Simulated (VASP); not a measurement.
A run of VASP 6.6.1 is set up as follows.

File POSCAR:

```
PbO
1.0
    3.9744000000      0.0000000000      0.0000000000
    0.0000000000      3.9744000000      0.0000000000
    0.0000000000      0.0000000000      5.0220000000
Pb O
2 2
Direct
    0.0000000000      0.5000000000      0.2402618821
    0.5000000000      0.0000000000      0.7597381179
    0.0000000000      0.0000000000      0.0000000000
    0.5000000000      0.5000000000      0.0000000000
```

INCAR.step1

```
SYSTEM = PbO
  PREC = Accurate
  ENCUT = 1100
  ISMEAR = -1
  SIGMA = 0.02
  LREAL = .False.
  LASPH = .True.
  NELM = 120
  NBANDS = 28
  GGA = PE
  ALGO = Normal
  EDIFF = 1E-5
  LWAVE = .True.
  LCHARG = .False.
  GGA_COMPAT = .False.
```

Contents of INCAR.step2:

```
SYSTEM = PbO
  PREC = Accurate
  ENCUT = 1100
  EDIFF = 1E-8
  ISMEAR = -1
  SIGMA = 0.02
  LREAL = .False.
  LASPH = .True.
  NELM = 120
  ALGO = Normal
  ISIF = 2
  LWAVE = .False.
  LCHARG = .False.
  METAGGA = R2SCAN
  LMIXTAU = .True.
  LEFG = .True.
  NBANDS = 28
  ISTART = 1
  GGA_COMPAT = .False.
```

File KPOINTS:

```
regular mesh
0
Gamma
  6 6 5
  0 0 0
```

Potentials or basis: VASP PAW PBE potentials, release 64 (Pb_d, O_h).

Command:

```sh
$ cat potpaw_PBE.64/Pb_d/POTCAR potpaw_PBE.64/O_h/POTCAR > POTCAR
$ cp INCAR.step1 INCAR
$ mpirun -np 1 vasp_std > vasp.out
$ cp INCAR.step2 INCAR
$ mpirun -np 1 vasp_std > vasp.out
```

Task: What does it give for the largest force?

Result: 0.282 eV/Å.

Task: Predict the band gap on the k mesh.

Result: 1.42 eV (least direct gap 2.51 eV).

Task: Estimate the pressure.

Result: 0.7 GPa.

Forces in eV/Å, atoms in the order of the input:
```
Pb   0.000  0.000 -0.282
Pb   0.000  0.000  0.282
O    0.000  0.000  0.000
O    0.000  0.000  0.000
```

Caveat: without QUAD_EFG the Cq values of the log hold for a quadrupole moment of 1 mb, not for the nuclei; the PAW data sets were made with another functional, which shifts forces and pressure a little; spin-orbit coupling is left out, which moves the levels of the heavy elements. A k mesh can miss the band edges.

The VASP run behind this (4 atoms in its input) took 12 min of wall time on one MPI rank of Intel Xeon Platinum 8259CL (Skylake/Cascade Lake). The host was shared with other jobs, which can slow a run.
